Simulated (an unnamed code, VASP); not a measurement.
SiO2: VASP beside the unnamed code

INCAR

```
ALGO = Normal ; EDIFF = 1E-6
EDIFFG = -0.005 ; ENCUT = 600
GGA = PS ; IBRION = 2
ISIF = 3 ; ISMEAR = 0
LASPH = T ; LCHARG = F
LREAL = F ; LWAVE = F
NELM = 80 ; NSW = 100
PREC = Accurate ; SIGMA = 0.02
```

Contents of KPOINTS:

```
k-points
0
Gamma
  6 6 4
```

POSCAR

```
SiO2
1.0
    4.9820000000      0.0000000000      0.0000000000
    0.0000000000      4.9820000000      0.0000000000
    0.0000000000      0.0000000000      6.9630000000
Si O
4 8
Direct
    0.2989700000      0.2989700000      0.0000000000
    0.2010300000      0.7989700000      0.2500000000
    0.7010300000      0.7010300000      0.5000000000
    0.7989700000      0.2010300000      0.7500000000
    0.2398900000      0.1034700000      0.1781300000
    0.3965300000      0.7398900000      0.4281300000
    0.7601100000      0.8965300000      0.6781300000
    0.6034700000      0.2601100000      0.9281300000
    0.7398900000      0.3965300000      0.5718700000
    0.8965300000      0.7601100000      0.3218700000
    0.2601100000      0.6034700000      0.0718700000
    0.1034700000      0.2398900000      0.8218700000
```

Input for the unnamed code:

```yaml
crystal:
  lattice:
    - [4.982, 0.0, 0.0]
    - [0.0, 4.982, 0.0]
    - [0.0, 0.0, 6.963]
  atoms:
    - { symbol: Si, position: [0.29897, 0.29897, 0.0] }
    - { symbol: Si, position: [0.20103, 0.79897, 0.25] }
    - { symbol: Si, position: [0.70103, 0.70103, 0.5] }
    - { symbol: Si, position: [0.79897, 0.20103, 0.75] }
    - { symbol: O, position: [0.23989, 0.10347, 0.17813] }
    - { symbol: O, position: [0.39653, 0.73989, 0.42813] }
    - { symbol: O, position: [0.76011, 0.89653, 0.67813] }
    - { symbol: O, position: [0.60347, 0.26011, 0.92813] }
    - { symbol: O, position: [0.73989, 0.39653, 0.57187] }
    - { symbol: O, position: [0.89653, 0.76011, 0.32187] }
    - { symbol: O, position: [0.26011, 0.60347, 0.07187] }
    - { symbol: O, position: [0.10347, 0.23989, 0.82187] }
basis:
  ecutwfc: 420
kpoints:
  mp_grid: { grid: [6, 6, 4] }
hamiltonian:
  xc: pbesol
scf:
  occupations: { method: gaussian, width: 0.02 }
output:
  forces: true
  stress: true
  eigenvalues: true
  write_density: true
  write_potential: true
  elf: true
  volumetric_format: npy
relax:
  adjacent_minimum: "off"
  f_tol: 0.005
  max_steps: 80
  cell: { stress_tol: 0.05 }
```

Alike in both runs: task relaxation of cell and atoms; functional PBEsol; k mesh 6 × 6 × 4; occupations gaussian, width 0.02 eV; no spin polarisation.

|  | VASP | unnamed code |
| --- | --- | --- |
| version | VASP 6.6.1 | unnamed code |
| potentials or method | VASP PAW PBE potentials, release 64 (Si, O) | scalar-relativistic, plane waves, PAW |
| plane-wave cutoff (eV) | 600 | 420 |
| valence electrons in the cell | 64 | 64 |

|  | VASP | unnamed code | unnamed code less VASP |
| --- | --- | --- | --- |
| gap on the k mesh at the Fermi level, each at its own relaxed structure (eV) | 5.57 | 5.57 | +0.007 |
| relaxed volume (Å³/atom) | 14.73 | 14.75 | +0.022 |
| relaxed length of the cell vector where the two differ most in proportion (Å) | 7.000 | 7.006 | +0.0057 |

VASP's potentials were made for PBE, not for PBEsol.

Run times:

|  | VASP | unnamed code |
| --- | --- | --- |
| wall time | not given | 96 s |
| run on | 1 core | 4 threads |
| processor | AMD EPYC 7R13 (Zen 3) | AMD EPYC (Zen 3) |
| launch command | `mpirun -np 1 vasp_std > vasp.out` | `dft run input.yaml --threads 4 --pin off --max-ram 10240MiB --backend cpu --events-out ev --progress --plain --runs-dir out` |

Each time is that of a single run on a host shared with other jobs, which can slow it. The unnamed code's time covers its whole relaxation, of 7 steps. The unnamed code was a development build. These times show the scale of the cost.
